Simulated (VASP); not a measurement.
# ScAl3N4 (P1) in VASP: a series of runs

ScAl3N4 is run at these levels: PBE; tasks: relaxation of cell and atoms.

Program: VASP 6.6.1. These are calculated values, not measurements. Logs are shortened: lines on timing, memory, paths and dates and some standing lists are left out, and cuts for length are marked.

## 1. The cell of the first run

The typed cell holds 16 atoms: a = 5.580 Å, b = 6.000 Å, c = 6.443 Å, α = 105.57°, β = 90.00°, γ = 117.71°.

## 2. Relaxation of cell and atoms, PBE

Contents of INCAR:

```
SYSTEM = ScAl3N4
PREC = Accurate
ENCUT = 600
EDIFF = 1E-7
ISMEAR = 0
SIGMA = 0.1
LREAL = Auto
LASPH = .True.
NELM = 100
ALGO = Normal
ISIF = 3
LWAVE = .False.
LCHARG = .False.
GGA = PE
IBRION = 2
NSW = 100
EDIFFG = -0.05
```

Contents of KPOINTS:

```
regular mesh
0
Gamma
  4 4 4
  0 0 0
```

Contents of POSCAR:

```
ScAl3N4
1.0
    4.8322500000     -2.7899008383      0.0000000000
   -3.2215000000      0.0000000000     -5.0615000000
    3.2215000000      5.5798016766      0.0000000000
Sc Al N
2 6 8
Direct
    0.3333333300      0.0000000000      0.0000000000
    0.9166666700      0.5000000000      0.1250000000
    0.8333333300      0.0000000000      0.2500000000
    0.3333333300      0.0000000000      0.5000000000
    0.8333333300      0.0000000000      0.7500000000
    0.4166666700      0.5000000000      0.3750000000
    0.9166666700      0.5000000000      0.6250000000
    0.4166666700      0.5000000000      0.8750000000
    0.6423333300      0.6180000000      0.1545000000
    0.1423333300      0.6180000000      0.4045000000
    0.6423333300      0.6180000000      0.6545000000
    0.1423333300      0.6180000000      0.9045000000
    0.7256666700      0.1180000000      0.0295000000
    0.2256666700      0.1180000000      0.2795000000
    0.7256666700      0.1180000000      0.5295000000
    0.2256666700      0.1180000000      0.7795000000
```

Potentials or basis: VASP PAW PBE potentials, release 64 (Sc_sv, Al, N).

Command:

```console
$ cat potpaw_PBE.64/Sc_sv/POTCAR potpaw_PBE.64/Al/POTCAR potpaw_PBE.64/N/POTCAR > POTCAR
$ mpirun -np 1 vasp_std > vasp.out
```

OUTCAR:

```text
SYSTEM = ScAl3N4
   PREC = Accurate
   ENCUT = 600
   EDIFF = 1E-7
   ISMEAR = 0
   LREAL = Auto
   LASPH = .True.
   NELM = 100
   ISIF = 3
   GGA = PE
   IBRION = 2
   NSW = 100
   EDIFFG = -0.05

 ion  position               nearest neighbor table
   1  0.333  0.000  0.000-  12 1.93  16 1.95  14 1.95  13 1.95   8 3.14   7 3.14   2 3.14   6 3.14
                             2 3.14   8 3.14   3 3.22   5 3.22   4 3.22   4 3.22   3 3.22   5 3.22
   2  0.917  0.500  0.125-  13 1.93  10 1.95  12 1.95   9 1.95   4 3.14   3 3.14   1 3.14   5 3.14
                             3 3.14   1 3.14   8 3.22   6 3.22   7 3.22   7 3.22   8 3.22   6 3.22
   3  0.833  0.000  0.250-   9 1.93  13 1.95  15 1.95  14 1.95   2 3.14   8 3.14   6 3.14   7 3.14
                             6 3.14   2 3.14   4 3.22   1 3.22   5 3.22   5 3.22   1 3.22   4 3.22
   4  0.333  0.000  0.500-  10 1.93  14 1.95  16 1.95  15 1.95   6 3.14   2 3.14   8 3.14   7 3.14
                             6 3.14   7 3.14   5 3.22   3 3.22   1 3.22   1 3.22   3 3.22   5 3.22
   5  0.833  0.000  0.750-  11 1.93  15 1.95  13 1.95  16 1.95   7 3.14   6 3.14   2 3.14   8 3.14
                             7 3.14   8 3.14   1 3.22   4 3.22   3 3.22   3 3.22   1 3.22   4 3.22
   6  0.417  0.500  0.375-  14 1.93  11 1.95   9 1.95  10 1.95   5 3.14   4 3.14   1 3.14   3 3.14
                             4 3.14   3 3.14   2 3.22   7 3.22   8 3.22   8 3.22   7 3.22   2 3.22
   7  0.917  0.500  0.625-  15 1.93  12 1.95  10 1.95  11 1.95   1 3.14   5 3.14   3 3.14   4 3.14
                             5 3.14   4 3.14   6 3.22   8 3.22   2 3.22   2 3.22   8 3.22   6 3.22
   8  0.417  0.500  0.875-  16 1.93   9 1.95  11 1.95  12 1.95   3 3.14   1 3.14   5 3.14   4 3.14
                             1 3.14   5 3.14   7 3.22   2 3.22   6 3.22   6 3.22   7 3.22   2 3.22
   9  0.642  0.618  0.154-   3 1.93   8 1.95   6 1.95   2 1.95
  10  0.142  0.618  0.404-   4 1.93   2 1.95   7 1.95   6 1.95
  11  0.642  0.618  0.654-   5 1.93   6 1.95   8 1.95   7 1.95
  12  0.142  0.618  0.904-   1 1.93   7 1.95   2 1.95   8 1.95
  13  0.726  0.118  0.029-   2 1.93   3 1.95   5 1.95   1 1.95
  14  0.226  0.118  0.279-   6 1.93   4 1.95   1 1.95   3 1.95
  15  0.726  0.118  0.529-   7 1.93   5 1.95   3 1.95   4 1.95
  16  0.226  0.118  0.779-   8 1.93   1 1.95   4 1.95   5 1.95

  LATTYP: Found a base centered monoclinic cell.
 ALAT       =    10.6232382657
 B/A-ratio  =     0.5252448959
 C/A-ratio  =     0.6065005640
 COS(beta)  =    -0.3032502820

  Lattice vectors:

 A1 = (   1.6107500000,  -2.7899008383,  -5.0615000000)
 A2 = (  -3.2215000000,   0.0000000000,  -5.0615000000)
 A3 = (   3.2215000000,   5.5798016766,   0.0000000000)

Analysis of symmetry for initial positions (statically):
=====================================================================
 Subroutine PRICEL returns:
 Original cell was already a primitive cell.

 Routine SETGRP: Setting up the symmetry group for a
 base centered monoclinic supercell.

 Subroutine GETGRP returns: Found  1 space group operations
 (whereof  1 operations were pure point group operations)
 out of a pool of  4 trial point group operations.

The static configuration has the point symmetry C_1 .

Analysis of symmetry for dynamics (positions and initial velocities):
=====================================================================
 Subroutine PRICEL returns:
 Original cell was already a primitive cell.

 Routine SETGRP: Setting up the symmetry group for a
 base centered monoclinic supercell.

 Subroutine GETGRP returns: Found  1 space group operations
 (whereof  1 operations were pure point group operations)
 out of a pool of  4 trial point group operations.

The dynamic configuration has the point symmetry C_1 .

 Subroutine INISYM returns: Found  1 space group operations
 (whereof  1 operations are pure point group operations),
 and found     1 'primitive' translations

----------------------------------------------------------------------------------------

                                     Primitive cell

  volume of cell :     181.9643

  direct lattice vectors                    reciprocal lattice vectors
     4.832250000 -2.789900838  0.000000000     0.155207202 -0.089608920 -0.098784945
    -3.221500000  0.000000000 -5.061500000     0.000000000  0.000000000 -0.197569890
     3.221500000  5.579801677  0.000000000     0.077603601  0.134413379 -0.049392473

  length of vectors
     5.579801677  5.999737036  6.443000000     0.204639926  0.197569890  0.162876922

  position of ions in fractional coordinates (direct lattice)
     0.333333330  0.000000000  0.000000000
     0.916666670  0.500000000  0.125000000
     0.833333330  0.000000000  0.250000000
[... 83 lines left out ...]
  0.000000  0.500000  0.250000      2.000000
  0.250000  0.500000  0.250000      2.000000
 [... further k-points ...]
   k-points           NKPTS =     36   k-points in BZ     NKDIM =     36   number of bands    NBANDS=     49
   number of dos      NEDOS =    301   number of ions     NIONS =     16
   total plane-waves  NPLWV = 124416
   dimension x,y,z NGX =    48 NGY =   48 NGZ =   54
   dimension x,y,z NGXF=    96 NGYF=   96 NGZF=  108
   ions per type =               2   6   8
   NGX,Y,Z   is equivalent  to a cutoff of  14.30, 13.30, 13.93 a.u.
   NGXF,Y,Z  is equivalent  to a cutoff of  28.60, 26.60, 27.87 a.u.
 SYSTEM =  ScAl3N4
   PREC   = accura    normal or accurate (medium, high low for compatibility)
   ISTART =      0    job   : 0-new  1-cont  2-samecut
   ICHARG =      2    charge: 1-file 2-atom 10-const
   ISPIN  =      1    spin polarized calculation?
   LNONCOLLINEAR =      F non collinear calculations
   LSORBIT =      F    spin-orbit coupling
   LASPH  =      T    aspherical Exc in radial PAW
   ENCUT  =  600.0 eV  44.10 Ry    6.64 a.u.  11.14 11.98 12.87*2*pi/ulx,y,z
   NELM   =    100;   NELMIN=  2; NELMDL= -5     # of ELM steps
   EDIFF  = 0.1E-06   stopping-criterion for ELM
   LREAL  =      T    real-space projection
   EDIFFG = -.5E-01   stopping-criterion for IOM
   NSW    =    100    number of steps for IOM
   IBRION =      2    ionic relax: 0-MD 1-quasi-New 2-CG
   NFREE  =      1    steps in history (QN), initial steepest desc. (CG)
   ISIF   =      3    stress and relaxation
   ISYM   =      2    0-nonsym 1-usesym 2-fastsym
   POTIM  = 0.5000    time-step for ionic-motion
   TEBEG  =    0.0;   TEEND  =   0.0 temperature during run
   PSTRESS=    0.0 pullay stress
   NELECT =      80.0000    total number of electrons
   NUPDOWN=      -1.0000    fix difference up-down
   EMIN   =  10.00;   EMAX   =-10.00  energy-range for DOS
   EFERMI =   0.00;   METHOD = LEGACY
   ISMEAR =     0;   SIGMA  =   0.10  broadening in eV -4-tet -1-fermi 0-gaus
   EFERMI_NEDOS =   21; number of points for ismear=-14 and -15
   IALGO  =     38    algorithm
   IMIX   =      4    mixing-type and parameters
     AMIX     =   0.40;   BMIX     =  1.00
     AMIX_MAG =   1.60;   BMIX_MAG =  1.00
  volume/ion in A,a.u.               =      11.37        76.75
  Fermi-wavevector in a.u.,A,eV,Ry     =   1.244828  2.352384 21.083553  1.549597
  Thomas-Fermi vector in A             =   2.379078
   LORBIT       =      0    0 simple, 1 ext, 2 COOP (PROOUT), +10 PAW based schemes
   GGA     = PE    functional components
   LHFCALC =     F    Hartree Fock is set to
   AEXX    =    0.0000 exact exchange contribution
   IVDW    =     0    specifies the selected vdW correction
   LEPSILON=     F    determine dielectric tensor
   LRPA    =     F    only Hartree local field effects (RPA)
 conjugate gradient relaxation of ions
 non-spin polarized calculation
 Gauss-broadening in eV      SIGMA  =   0.10
  energy-cutoff  :      600.00
  volume of cell :      181.96
 maximum number of plane-waves:      6089
 NGX is ok and might be reduce to    48

--------------------------------------- Ionic step        1  -------------------------------------------

 number of electron      80.0000003 magnetization

 Free energy of the ion-electron system (eV)
  ---------------------------------------------------
  ext. energy  EPLUGINS =         0.00000000
  ---------------------------------------------------
  free energy    TOTEN  =      -122.71362379 eV

  energy without entropy =     -122.71362379  energy(sigma->0) =     -122.71362379

------------------------ aborting loop because EDIFF is reached ----------------------------------------

  FORCE on cell =-STRESS in cart. coord.  units (eV):
  Direction    XX          YY          ZZ          XY          YZ          ZX
  --------------------------------------------------------------------------------------
  -------------------------------------------------------------------------------------
  Total        5.4668753      5.4211296      8.9340013     -0.0644908      0.1900788     -0.0933482
  in kB       48.1352924     47.7325061     78.6629914     -0.5678352      1.6736247     -0.8219212
  external PRESSURE =      58.1769300 kB  Pullay stress =       0.0000000 kB
[... 131 lines left out ...]
  FREE ENERGIE OF THE ION-ELECTRON SYSTEM (eV)
  ---------------------------------------------------
  free  energy   TOTEN  =      -123.9880718737 eV

  energy  without entropy=     -123.9880718737  energy(sigma->0) =     -123.98807187

[... ionic steps 4 to 15 ...]

--------------------------------------- Ionic step       16  -------------------------------------------

 number of electron      80.0000000 magnetization

------------------------ aborting loop because EDIFF is reached ----------------------------------------
[... 95 lines left out ...]
--------------------------------------- Ionic step       18  -------------------------------------------

 number of electron      80.0000000 magnetization

 Free energy of the ion-electron system (eV)
  ---------------------------------------------------
  ext. energy  EPLUGINS =         0.00000000
  ---------------------------------------------------
  free energy    TOTEN  =      -124.31936328 eV

  energy without entropy =     -124.31936328  energy(sigma->0) =     -124.31936328

 E-fermi :   5.6792     XC(G=0): -10.7750

 val. band max:        5.0885487456   @ k =   0.0000   0.0000   0.0000
 cond. band min:       8.6419377210   @ k =   0.0000  -0.2500   0.2500
 fundamental gap:      3.5533889754
 Fermi energy:         5.6792062065

 k-point     1 :       0.0000    0.0000    0.0000
  band No.  band energies     occupation
      1     -41.9985      2.00000
      2     -41.9292      2.00000
      3     -20.9262      2.00000
      4     -20.7680      2.00000
      5     -20.7501      2.00000
      6     -20.6927      2.00000
[... 1237 lines left out ...]
     48      10.8973      0.00000
     49      10.9747      0.00000

 [... further k-points ...]

------------------------ aborting loop because EDIFF is reached ----------------------------------------

  FORCE on cell =-STRESS in cart. coord.  units (eV):
  Direction    XX          YY          ZZ          XY          YZ          ZX
  --------------------------------------------------------------------------------------
  -------------------------------------------------------------------------------------
  Total       -0.0257372      0.0401846     -0.0588186      0.0172315      0.0041788     -0.0024606
  in kB       -0.2248105      0.3510067     -0.5137726      0.1505149      0.0365016     -0.0214926
  external PRESSURE =      -0.1291921 kB  Pullay stress =       0.0000000 kB
[... 31 lines left out ...]
  FREE ENERGIE OF THE ION-ELECTRON SYSTEM (eV)
  ---------------------------------------------------
  free  energy   TOTEN  =      -124.3193632833 eV

  energy  without entropy=     -124.3193632833  energy(sigma->0) =     -124.31936328

 reached required accuracy - stopping structural energy minimisation
```

Wall time 72 min (1 thread of Intel Xeon 6975P-C (Granite Rapids), shared host); peak memory 0.53 GiB.

Results:

| Item | Value |
| --- | --- |
| Free energy | -124.3194 eV |
| Relaxed volume | 11.46 Å³/atom |
| Relaxed cell | a = 5.612 Å, b = 5.954 Å, c = 6.543 Å, α = 105.94°, β = 89.97°, γ = 118.02° |
| Space group after relaxing (to 0.1 Å) | P1 (No. 1) |
| Energy gained by relaxing | 100.4 meV/atom |
| Ionic steps | 18 |
| Pressure after relaxing | 0.0 GPa |
| Largest force after relaxing | 0.035 eV/Å |
| Band gap on the k mesh | 3.55 eV (least direct gap 3.64 eV) |

Forces on the atoms (eV/Å):
```
Sc   0.009 -0.002  0.015
Sc   0.005 -0.003 -0.028
Al  -0.015  0.003  0.003
Al  -0.001 -0.018  0.007
Al   0.009  0.010  0.001
Al  -0.019 -0.007 -0.002
Al   0.008  0.006  0.014
Al   0.002  0.003  0.009
N   -0.026 -0.016 -0.009
N   -0.007 -0.013 -0.007
N    0.021  0.015  0.006
N    0.008 -0.011 -0.009
N    0.013  0.008 -0.031
N    0.002  0.006  0.015
N   -0.014  0.006  0.016
N    0.005  0.014  0.001
```

Step by step:
```tsv
step	energy change (eV)	largest force (eV/Å)	pressure (GPa)	volume (Å³)
1	0.0000	3.8800	5.82	181.96
2	-1.0918	1.1763	-7.17	193.05
3	-1.2744	0.8094	-4.27	189.77
4	-1.4784	0.4697	1.54	182.99
5	-1.4788	0.4636	1.27	183.27
6	-1.5258	0.2992	0.05	184.36
7	-1.5298	0.3214	-0.41	184.78
8	-1.5580	0.2111	-0.30	184.55
9	-1.5659	0.3094	-0.20	184.35
10	-1.5873	0.1439	0.10	183.81
11	-1.5915	0.2189	0.31	183.44
12	-1.5983	0.0997	-0.22	183.84
13	-1.5987	0.1429	-0.38	183.96
14	-1.6034	0.0787	0.05	183.44
15	-1.6037	0.0667	0.20	183.27
16	-1.6051	0.0525	-0.08	183.51
17	-1.6051	0.0527	-0.08	183.51
18	-1.6057	0.0350	-0.01	183.42
```

Final structure:
```xyz
16
Lattice="4.8604 -2.8047 -0.0053 -3.2437 -0.0154 -4.9928 3.2727 5.6655 -0.0015" Properties=species:S:1:pos:R:3 pbc="T T T"
Sc    1.5849   -0.9670   -0.1538
Sc    3.3058   -1.8850   -2.5976
Al    1.6175   -0.8735   -4.9430
Al    3.2794    1.9322   -0.0122
Al    6.5002    1.8445   -0.0216
Al    1.6506    1.0395   -2.4624
Al    4.8840    0.9537   -2.4927
Al    3.2081    3.7189   -2.5658
N     1.4943   -0.8321   -2.9762
N     0.1473    1.9787   -3.1027
N     3.2859    1.8469   -3.0847
N     1.6084    4.5888   -3.0775
N     3.3987   -1.9630   -0.5073
N     1.6331    1.1035   -0.5015
N     4.8459    0.9739   -0.5689
N     3.1341    3.6822   -0.6648
```

Caveat: the relaxation stopped at a loose force limit of 0.05 eV/Å, so its end isn't a converged minimum.

## 3. Relaxation of cell and atoms, PBE

This run uses another cell than the first one, of 11.47 Å³/atom.

Contents of INCAR:

```
PREC     = Accurate       # precision mode
ENCUT    = 600            # plane-wave cutoff, eV
EDIFF    = 1E-7           # SCF threshold, eV
ISMEAR   = 0              # smearing method
SIGMA    = 0.02           # smearing width, eV
LREAL    = Auto         
LASPH    = T              # aspherical terms in the spheres
NELM     = 100            # most SCF steps
ALGO     = Normal         # electronic algorithm
ISIF     = 3              # what is computed and relaxed
LWAVE    = F              # write WAVECAR
LCHARG   = F              # write CHGCAR
GGA      = PE             # functional
IBRION   = 2              # ionic algorithm
NSW      = 100            # ionic steps
EDIFFG   = -0.002         # ionic threshold
```

Contents of KPOINTS:

```
regular mesh
0
Gamma
  6 6 4
```

Contents of POSCAR:

```
ScAl3N4
1.0
    4.8603706722     -2.8049748331     -0.0051799429
   -3.2438633296     -0.0156610350     -4.9945038934
    3.2718273689      5.6646482707     -0.0005335736
Sc Al N
2 6 8
Direct
    0.3464907821      0.0303236128      0.0005465112
    0.9378048789      0.5203879659      0.1326311327
    0.8208460046     -0.0108114963      0.2548154863
    0.3345228417      0.0016510764      0.5066432928
    0.8399708764      0.0030298861      0.7421396141
    0.4078166384      0.4924850611      0.3863891670
    0.9172809870      0.4976900962      0.6238897151
    0.4191152200      0.5122662175      0.8653981681
    0.6023222267      0.5957644175      0.1524552980
    0.1559594741      0.6207849912      0.4278133820
    0.6502258574      0.6165431723      0.6499148671
    0.1474229714      0.6167043740      0.8844008225
    0.7503018099      0.1029658253      0.0257073921
    0.2035043255      0.0996870071      0.2953447636
    0.7170449512      0.1124731129      0.5274746833
    0.2213701546      0.1320546799      0.7604357043
```

Potentials or basis: VASP PAW PBE potentials, release 64 (Sc_sv, Al, N).

Command:

```console
$ cat potpaw_PBE.64/Sc_sv/POTCAR potpaw_PBE.64/Al/POTCAR potpaw_PBE.64/N/POTCAR > POTCAR
$ mpirun -np 1 vasp_std > vasp.out
```

Wall time 84 min (1 thread of Intel Xeon 6975P-C (Granite Rapids), shared host); peak memory 0.71 GiB.

Results (log left out):

| Item | Value |
| --- | --- |
| Free energy | -124.3218 eV |
| Relaxed volume | 11.46 Å³/atom |
| Relaxed cell | a = 5.613 Å, b = 5.952 Å, c = 6.544 Å, α = 105.95°, β = 89.98°, γ = 118.04° |
| Space group after relaxing (to 0.1 Å) | P1 (No. 1) |
| Energy gained by relaxing | 0.0 meV/atom |
| Ionic steps | 16 |
| Pressure after relaxing | 0.0 GPa |
| Band gap on the k mesh | 3.50 eV (least direct gap 3.64 eV) |

Step by step:
| step | energy change (eV) | largest force (eV/Å) | pressure (GPa) | volume (Å³) |
| --- | --- | --- | --- | --- |
| 1 | 0.0000 | 0.0846 | 0.00 | 183.45 |
| 2 | -0.0006 | 0.0213 | -0.04 | 183.46 |
| 3 | -0.0006 | 0.0200 | -0.04 | 183.45 |
| 4 | -0.0007 | 0.0087 | 0.02 | 183.39 |
| 5 | -0.0007 | 0.0075 | 0.02 | 183.39 |
| 6 | -0.0007 | 0.0046 | -0.01 | 183.41 |
| 7 | -0.0007 | 0.0049 | -0.02 | 183.42 |
| 8 | -0.0007 | 0.0037 | 0.00 | 183.40 |
| 9 | -0.0007 | 0.0050 | 0.01 | 183.38 |
| 10 | -0.0007 | 0.0038 | 0.00 | 183.40 |
| 11 | -0.0007 | 0.0040 | -0.01 | 183.40 |
| 12 | -0.0007 | 0.0029 | 0.00 | 183.39 |
| 13 | -0.0007 | 0.0033 | 0.01 | 183.38 |
| 14 | -0.0007 | 0.0021 | 0.00 | 183.38 |
| 15 | -0.0007 | 0.0022 | 0.00 | 183.38 |
| 16 | -0.0007 | 0.0014 | 0.00 | 183.39 |

Final structure:
```yaml
crystal:
  lattice:
    - [4.86124, -2.80531, -0.00513]
    - [-3.24447, -0.01563, -4.99042]
    - [3.27299, 5.66633, -0.00093]
  atoms:
    - { symbol: Sc, position: [0.34672, 0.03075, 0.00071] }
    - { symbol: Sc, position: [0.93803, 0.52106, 0.13286] }
    - { symbol: Al, position: [0.82087, 0.98945, 0.25498] }
    - { symbol: Al, position: [0.33463, 0.00161, 0.50680] }
    - { symbol: Al, position: [0.84019, 0.00303, 0.74196] }
    - { symbol: Al, position: [0.40770, 0.49248, 0.38651] }
    - { symbol: Al, position: [0.91714, 0.49767, 0.62379] }
    - { symbol: Al, position: [0.41930, 0.51252, 0.86535] }
    - { symbol: N, position: [0.60143, 0.59564, 0.15241] }
    - { symbol: N, position: [0.15613, 0.62074, 0.42823] }
    - { symbol: N, position: [0.65019, 0.61647, 0.64978] }
    - { symbol: N, position: [0.14728, 0.61630, 0.88393] }
    - { symbol: N, position: [0.75089, 0.10251, 0.02551] }
    - { symbol: N, position: [0.20318, 0.09922, 0.29564] }
    - { symbol: N, position: [0.71696, 0.11245, 0.52747] }
    - { symbol: N, position: [0.22136, 0.13210, 0.76007] }
```

Levels at points of the mesh, in eV from the valence-band top:
```tsv
k point	band 37	band 38	band 39	band 40	band 41	band 42	band 43	band 44
(0.00, 0.00, 0.00)	-0.62	-0.47	-0.34	0.00	3.64	4.02	4.25	4.42
(0.50, 0.00, 0.00)	-0.66	-0.43	-0.33	-0.23	4.02	4.16	4.30	4.67
(0.00, 0.50, 0.00)	-0.75	-0.63	-0.34	-0.27	3.81	4.05	4.32	4.72
(0.50, 0.50, 0.00)	-0.65	-0.40	-0.33	-0.18	3.95	4.04	4.40	4.64
(0.00, 0.00, 0.50)	-0.44	-0.40	-0.29	-0.17	4.15	4.32	4.50	4.78
(0.50, 0.00, 0.50)	-0.56	-0.48	-0.27	-0.17	4.06	4.24	4.41	4.87
(0.00, 0.50, 0.50)	-0.68	-0.63	-0.50	-0.48	3.58	3.81	4.64	4.78
(0.50, 0.50, 0.50)	-0.56	-0.48	-0.31	-0.19	3.99	4.29	4.41	4.80
```
